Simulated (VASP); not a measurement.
# GaN (m.b) in VASP: single point with PBEsol+D4

Aim: the single point of GaN (m.b) with PBEsol+D4.

Everything below comes from runs of VASP 6.6.1. Logs are shortened: lines on timing, memory, paths and dates and some standing lists are left out, and cuts for length are marked.

## Step 1: The cell of the first run

The cell holds a slab with vacuum, 2 atoms: a = 3.151 Å, b = 3.151 Å, c = 21.320 Å, α = 90.00°, β = 90.00°, γ = 120.00°.

## Step 2: Single point, PBEsol+D4

Input file INCAR:

```
PREC = Accurate
ENCUT = 520
EDIFF = 1E-6
ISMEAR = 0
SIGMA = 0.04
LREAL = False
LASPH = True
NELM = 120
ALGO = Normal
ISIF = 2
LWAVE = False
LCHARG = True
LDIPOL = True
IDIPOL = 3
DIPOL = 0.5 0.5 0.641
GGA = PS
IVDW = 13
LELF = True
LVHAR = True
LVACPOTAV = True
NBANDS = 16
GGA_COMPAT = False
NELMDL = -8
```

Input file KPOINTS:

```
regular mesh
0
Gamma
  12 12 1
```

Input file POSCAR:

```
GaN
1.0
    3.1513997413      0.0000000000      0.0000000000
   -1.5756998707      2.7291922334      0.0000000000
    0.0000000000      0.0000000000     21.3200000000
Ga N
1 1
Direct
    0.3333333333      0.6666666667      0.6398035217
    0.0000000000      0.0000000000      0.6414572795
```

Potentials or basis: VASP PAW PBE potentials, release 64 (Ga_d, N).

The run is started by

```
> cat potpaw_PBE.64/Ga_d/POTCAR potpaw_PBE.64/N/POTCAR > POTCAR
> mpirun -np 1 vasp_std > vasp.out
```

OUTCAR:

```text
PREC = Accurate
   ENCUT = 520
   EDIFF = 1E-6
   ISMEAR = 0
   LREAL = False
   LASPH = True
   NELM = 120
   ISIF = 2
   GGA = PS
   IVDW = 13
   NELMDL = -8

 ion  position               nearest neighbor table
   1  0.333  0.667  0.640-   2 1.82   2 1.82   2 1.82
   2  0.000  0.000  0.641-   1 1.82   1 1.82   1 1.82

  LATTYP: Found a hexagonal cell.
 ALAT       =     3.1513997413
 C/A-ratio  =     6.7652477471

  Lattice vectors:

 A1 = (   3.1513997413,   0.0000000000,   0.0000000000)
 A2 = (  -1.5756998707,   2.7291922334,   0.0000000000)
 A3 = (   0.0000000000,   0.0000000000,  21.3200000000)

Analysis of symmetry for initial positions (statically):
=====================================================================
 Subroutine PRICEL returns:
 Original cell was already a primitive cell.

 Routine SETGRP: Setting up the symmetry group for a
 hexagonal supercell.

 Subroutine GETGRP returns: Found  6 space group operations
 (whereof  6 operations were pure point group operations)
 out of a pool of 24 trial point group operations.

The static configuration has the point symmetry C_3v.

Analysis of symmetry for dynamics (positions and initial velocities):
=====================================================================
 Subroutine PRICEL returns:
 Original cell was already a primitive cell.

 Routine SETGRP: Setting up the symmetry group for a
 hexagonal supercell.

 Subroutine GETGRP returns: Found  6 space group operations
 (whereof  6 operations were pure point group operations)
 out of a pool of 24 trial point group operations.

The dynamic configuration has the point symmetry C_3v.

 Subroutine INISYM returns: Found  6 space group operations
 (whereof  6 operations are pure point group operations),
 and found     1 'primitive' translations

----------------------------------------------------------------------------------------

                                     Primitive cell

  volume of cell :     183.3685

  direct lattice vectors                    reciprocal lattice vectors
     3.151399741  0.000000000  0.000000000     0.317319313  0.183204391  0.000000000
    -1.575699871  2.729192233  0.000000000     0.000000000  0.366408781  0.000000000
     0.000000000  0.000000000 21.320000000     0.000000000  0.000000000  0.046904315

  length of vectors
     3.151399741  3.151399741 21.320000000     0.366408781  0.366408781  0.046904315

  position of ions in fractional coordinates (direct lattice)
     0.333333333  0.666666667  0.639803522
     0.000000000  0.000000000  0.641457280

  ion indices of the primitive-cell ions
   primitive index   ion index
                 1           1
                 2           2

----------------------------------------------------------------------------------------

 KPOINTS: regular mesh

Automatic generation of k-mesh.
 Grid dimensions read from file:
 generate k-points for:   12   12    1

 Generating k-lattice:

  Cartesian coordinates                     Fractional coordinates (reciprocal lattice)
     0.026443276  0.015267033  0.000000000     0.083333333 -0.000000000  0.000000000
     0.000000000  0.030534065  0.000000000     0.000000000  0.083333333  0.000000000
     0.000000000  0.000000000  0.046904315     0.000000000  0.000000000  1.000000000

  Length of vectors
     0.030534065  0.030534065  0.046904315

  Shift w.r.t. Gamma in fractional coordinates (k-lattice)
     0.000000000  0.000000000  0.000000000

 Subroutine IBZKPT returns following result:
 ===========================================

 Found     19 irreducible k-points:

 Following reciprocal coordinates:
            Coordinates               Weight
  0.000000  0.000000  0.000000      1.000000
  0.083333  0.000000  0.000000      6.000000
  0.166667  0.000000  0.000000      6.000000
  0.250000  0.000000  0.000000      6.000000
  0.333333  0.000000  0.000000      6.000000
  0.416667  0.000000  0.000000      6.000000
[... 11 lines left out ...]
  0.333333  0.250000  0.000000     12.000000
  0.333333  0.333333  0.000000      2.000000
   k-points           NKPTS =     19   k-points in BZ     NKDIM =     19   number of bands    NBANDS=     16
   number of dos      NEDOS =    301   number of ions     NIONS =      2
   total plane-waves  NPLWV =  92160
   dimension x,y,z NGX =    24 NGY =   24 NGZ =  160
   dimension x,y,z NGXF=    48 NGYF=   48 NGZF=  320
   ions per type =               1   1
   NGX,Y,Z   is equivalent  to a cutoff of  12.66, 12.66, 12.48 a.u.
   NGXF,Y,Z  is equivalent  to a cutoff of  25.32, 25.32, 24.95 a.u.
 SYSTEM =  unknown system
   PREC   = accura    normal or accurate (medium, high low for compatibility)
   ISTART =      0    job   : 0-new  1-cont  2-samecut
   ICHARG =      2    charge: 1-file 2-atom 10-const
   ISPIN  =      1    spin polarized calculation?
   LNONCOLLINEAR =      F non collinear calculations
   LSORBIT =      F    spin-orbit coupling
   LASPH  =      T    aspherical Exc in radial PAW
   ENCUT  =  520.0 eV  38.22 Ry    6.18 a.u.   5.86  5.86 39.64*2*pi/ulx,y,z
   NELM   =    120;   NELMIN=  2; NELMDL= -8     # of ELM steps
   EDIFF  = 0.1E-05   stopping-criterion for ELM
   LREAL  =      F    real-space projection
   EDIFFG = 0.1E-04   stopping-criterion for IOM
   NSW    =      0    number of steps for IOM
   IBRION =     -1    ionic relax: 0-MD 1-quasi-New 2-CG
   NFREE  =      0    steps in history (QN), initial steepest desc. (CG)
   ISIF   =      2    stress and relaxation
   ISYM   =      2    0-nonsym 1-usesym 2-fastsym
   POTIM  = 0.5000    time-step for ionic-motion
   TEBEG  =    0.0;   TEEND  =   0.0 temperature during run
   PSTRESS=    0.0 pullay stress
   NELECT =      18.0000    total number of electrons
   NUPDOWN=      -1.0000    fix difference up-down
   EMIN   =  10.00;   EMAX   =-10.00  energy-range for DOS
   EFERMI =   0.00;   METHOD = LEGACY
   ISMEAR =     0;   SIGMA  =   0.04  broadening in eV -4-tet -1-fermi 0-gaus
   EFERMI_NEDOS =   21; number of points for ismear=-14 and -15
   IALGO  =     38    algorithm
   IMIX   =      4    mixing-type and parameters
     AMIX     =   0.40;   BMIX     =  1.00
     AMIX_MAG =   1.60;   BMIX_MAG =  1.00
  volume/ion in A,a.u.               =      91.68       618.72
  Fermi-wavevector in a.u.,A,eV,Ry     =   0.755192  1.427106  7.759606  0.570315
  Thomas-Fermi vector in A             =   1.853031
   LORBIT       =      0    0 simple, 1 ext, 2 COOP (PROOUT), +10 PAW based schemes
   GGA     = PS    functional components
   LHFCALC =     F    Hartree Fock is set to
   AEXX    =    0.0000 exact exchange contribution
   IVDW    =    13    specifies the selected vdW correction
   LEPSILON=     F    determine dielectric tensor
   LRPA    =     F    only Hartree local field effects (RPA)
 non-spin polarized calculation
 Gauss-broadening in eV      SIGMA  =   0.04
  energy-cutoff  :      520.00
  volume of cell :      183.37
 maximum number of plane-waves:      4974
 NGX is ok and might be reduce to    24
   NGX = 11   NGY = 11   NGZ = 79

 number of electron      18.0000010 magnetization

 dipolmoment           0.000000      0.000000      0.010267 electrons x Angstroem

 Free energy of the ion-electron system (eV)
  ---------------------------------------------------
  ext. energy  EPLUGINS =         0.00000000
  ---------------------------------------------------
  free energy    TOTEN  =       -12.24373228 eV

  energy without entropy =      -12.24373228  energy(sigma->0) =      -12.24373228

 E-fermi :  -3.9083     XC(G=0):  -2.0996

 val. band max:       -4.1152999553   @ k =   0.3333   0.3333   0.0000
 cond. band min:      -1.6151739803   @ k =   0.0000   0.0000   0.0000
 fundamental gap:      2.5001259750
 Fermi energy:        -3.9083424376

 k-point     1 :       0.0000    0.0000    0.0000
  band No.  band energies     occupation
      1     -19.5960      2.00000
      2     -17.4028      2.00000
      3     -17.4028      2.00000
      4     -17.0685      2.00000
      5     -17.0685      2.00000
      6     -16.4236      2.00000
[... 8 lines left out ...]
     15       3.0501      0.00000
     16       3.4087      0.00000

 k-point     2 :       0.0833    0.0000    0.0000
  band No.  band energies     occupation
      1     -19.5352      2.00000
      2     -17.4047      2.00000
      3     -17.3797      2.00000
      4     -17.0791      2.00000
      5     -17.0700      2.00000
      6     -16.3897      2.00000
[... 8 lines left out ...]
     15       3.2141      0.00000
     16       3.4812      0.00000

 k-point     3 :       0.1667    0.0000    0.0000
  band No.  band energies     occupation
      1     -19.3724      2.00000
      2     -17.4015      2.00000
      3     -17.3155      2.00000
      4     -17.1074      2.00000
      5     -17.0739      2.00000
      6     -16.2816      2.00000
[... 8 lines left out ...]
     15       3.6619      0.00000
     16       3.6952      0.00000

 k-point     4 :       0.2500    0.0000    0.0000
  band No.  band energies     occupation
      1     -19.1641      2.00000
      2     -17.3764      2.00000
      3     -17.2253      2.00000
      4     -17.1450      2.00000
      5     -17.0792      2.00000
      6     -16.0795      2.00000
[... 8 lines left out ...]
     15       4.0547      0.00000
     16       4.2251      0.00000

 k-point     5 :       0.3333    0.0000    0.0000
  band No.  band energies     occupation
      1     -18.9832      2.00000
      2     -17.3269      2.00000
      3     -17.1813      2.00000
      4     -17.1330      2.00000
      5     -17.0832      2.00000
      6     -15.7672      2.00000
[... 8 lines left out ...]
     15       4.7035      0.00000
     16       4.7780      0.00000

 k-point     6 :       0.4167    0.0000    0.0000
  band No.  band energies     occupation
      1     -18.8747      2.00000
      2     -17.2783      2.00000
      3     -17.2068      2.00000
      4     -17.0930      2.00000
      5     -17.0561      2.00000
      6     -15.4089      2.00000
[... 8 lines left out ...]
     15       5.5472      0.00000
     16       5.6967      0.00000

 k-point     7 :       0.5000    0.0000    0.0000
  band No.  band energies     occupation
      1     -18.8407      2.00000
      2     -17.2591      2.00000
      3     -17.2155      2.00000
      4     -17.0930      2.00000
      5     -17.0310      2.00000
      6     -15.2307      2.00000
[... 8 lines left out ...]
     15       6.2491      0.00000
     16       6.3963      0.00000

 k-point     8 :       0.0833    0.0833    0.0000
  band No.  band energies     occupation
      1     -19.4232      2.00000
      2     -17.4062      2.00000
      3     -17.3341      2.00000
      4     -17.0981      2.00000
      5     -17.0731      2.00000
      6     -16.3184      2.00000
[... 8 lines left out ...]
     15       3.5323      0.00000
     16       3.6211      0.00000

 k-point     9 :       0.1667    0.0833    0.0000
  band No.  band energies     occupation
      1     -19.2371      2.00000
      2     -17.3969      2.00000
      3     -17.2531      2.00000
      4     -17.1298      2.00000
      5     -17.0789      2.00000
      6     -16.1611      2.00000
[... 8 lines left out ...]
     15       3.9037      0.00000
     16       4.1076      0.00000
[... 77 lines left out ...]
 k-point    14 :       0.2500    0.1667    0.0000
  band No.  band energies     occupation
      1     -18.9135      2.00000
      2     -17.3528      2.00000
      3     -17.1831      2.00000
      4     -17.1059      2.00000
      5     -17.0855      2.00000
      6     -15.5878      2.00000
[... 8 lines left out ...]
     15       4.9555      0.00000
     16       5.1055      0.00000

 k-point    15 :       0.3333    0.1667    0.0000
  band No.  band energies     occupation
      1     -18.8195      2.00000
      2     -17.3148      2.00000
      3     -17.2008      2.00000
      4     -17.1086      2.00000
      5     -17.0477      2.00000
      6     -15.2161      2.00000
[... 8 lines left out ...]
     15       5.8127      0.00000
     16       5.9246      0.00000

 k-point    16 :       0.4167    0.1667    0.0000
  band No.  band energies     occupation
      1     -18.7891      2.00000
      2     -17.2973      2.00000
      3     -17.2071      2.00000
      4     -17.1113      2.00000
      5     -17.0349      2.00000
      6     -15.0399      2.00000
[... 8 lines left out ...]
     15       6.6508      0.00000
     16       6.7760      0.00000

 k-point    17 :       0.2500    0.2500    0.0000
  band No.  band energies     occupation
      1     -18.8122      2.00000
      2     -17.3348      2.00000
      3     -17.1942      2.00000
      4     -17.1152      2.00000
      5     -17.0517      2.00000
      6     -15.2117      2.00000
[... 8 lines left out ...]
     15       5.6843      0.00000
     16       5.8193      0.00000

 k-point    18 :       0.3333    0.2500    0.0000
  band No.  band energies     occupation
      1     -18.7589      2.00000
      2     -17.3175      2.00000
      3     -17.1987      2.00000
      4     -17.1250      2.00000
      5     -17.0393      2.00000
      6     -14.9264      2.00000
[... 8 lines left out ...]
     15       6.6036      0.00000
     16       6.7058      0.00000

 k-point    19 :       0.3333    0.3333    0.0000
  band No.  band energies     occupation
      1     -18.7365      2.00000
      2     -17.3181      2.00000
      3     -17.1957      2.00000
      4     -17.1334      2.00000
      5     -17.0396      2.00000
      6     -14.8065      2.00000
[... 8 lines left out ...]
     15       7.4273      0.00000
     16       7.7443      0.00000

------------------------ aborting loop because EDIFF is reached ----------------------------------------

  DFT-D4 for vdW energy calculation

  Edisp (eV):   -0.15473

  FORCE on cell =-STRESS in cart. coord.  units (eV):
  Direction    XX          YY          ZZ          XY          YZ          ZX
  --------------------------------------------------------------------------------------
  -------------------------------------------------------------------------------------
  Total       0.84784     0.84784    -0.01934    -0.00000     0.00000     0.00000
  in kB       7.40796     7.40796    -0.16896    -0.00000     0.00000     0.00000
  external pressure =        4.88 kB  Pullay stress =        0.00 kB

 VOLUME and BASIS-vectors are now :
 -----------------------------------------------------------------------------
  energy-cutoff  :      520.00
  volume of cell :      183.37
      direct lattice vectors                 reciprocal lattice vectors
     3.151399741  0.000000000  0.000000000     0.317319313  0.183204391  0.000000000
    -1.575699871  2.729192233  0.000000000     0.000000000  0.366408781  0.000000000
     0.000000000  0.000000000 21.320000000     0.000000000  0.000000000  0.046904315

 POSITION                                       TOTAL-FORCE (eV/Angst)
 -----------------------------------------------------------------------------------
     -0.00000      1.81946     13.64061         0.000000      0.000000      0.128805
      0.00000      0.00000     13.67587        -0.000000      0.000000     -0.128805
 -----------------------------------------------------------------------------------
    total drift:                               -0.000004      0.000004     -0.000259

  FREE ENERGIE OF THE ION-ELECTRON SYSTEM (eV)
  ---------------------------------------------------
  free  energy   TOTEN  =       -12.3984655809 eV

  energy  without entropy=      -12.3984655809  energy(sigma->0) =      -12.39846558

 vacuum level on the upper side and lower side of the slab         1.372         1.156
```

Run time: 3.5 min. Hardware: 1 thread of AMD EPYC 7R43 (Zen 3), shared host; peak memory 0.24 GiB.

What came out:

```
Free energy                : -12.3985 eV
Largest force              : 0.129 eV/Å
Band gap on the k mesh     : 2.50 eV, indirect (least direct gap 2.67 eV)
Dispersion energy per atom : -0.077 eV
```

Forces in eV/Å, atoms in the order of the input:
```
Ga   0.000  0.000  0.129
N    0.000  0.000 -0.129
```

Caveat: the PAW data sets were made with another functional, which shifts forces and pressure a little.
